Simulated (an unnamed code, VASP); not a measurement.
CoO: VASP beside the unnamed code

```
CELL_PARAMETERS angstrom
1.45035 0.83736 2.36851
-1.45035 0.83736 2.36851
0.00000 -1.67472 2.36851
ATOMIC_POSITIONS crystal
Co 0.00000 0.00000 0.00000
O 0.50000 0.50000 0.50000
```

Alike in both runs: functional PBE; k mesh 18 × 18 × 18; occupations gaussian, width 0.1 eV; no spin polarisation.

The unnamed code relaxed the structure, and its values are those at the end. VASP's run is a single point on that final structure, the one shown.

|  | VASP | unnamed code |
| --- | --- | --- |
| version | VASP 6.6.1 | unnamed code |
| potentials or method | VASP PAW PBE potentials, release 64 (Co, O) | scalar-relativistic, plane waves, PAW |
| plane-wave cutoff (eV) | 600 | 420 |
| valence electrons in the cell | 15 | 23 |

|  | VASP | unnamed code | unnamed code less VASP |
| --- | --- | --- | --- |
| gap on the k mesh at the Fermi level (eV) | none | none | - |
| pressure (GPa) | -0.2 | 0.0 | +0.18 |

A gap of «none» marks a metal or a gap that the smearing closes. VASP's potentials hold 15 valence electrons a cell and the unnamed code's 23, so a difference there can come from the potentials and not from the codes.

Run times:

- unnamed code: 65 s of wall time on 1 thread of an Intel Xeon Platinum 8488C (Sapphire Rapids), started by `dft run input.yaml --threads 1 --pin off --max-ram 2560MiB --backend cpu --events-out ev --progress --plain --runs-dir out`.

Each run was timed once on a shared host, so it is rough. The unnamed code's time covers its whole relaxation, of 9 steps. The unnamed code was a development build. These times show the scale of the cost.
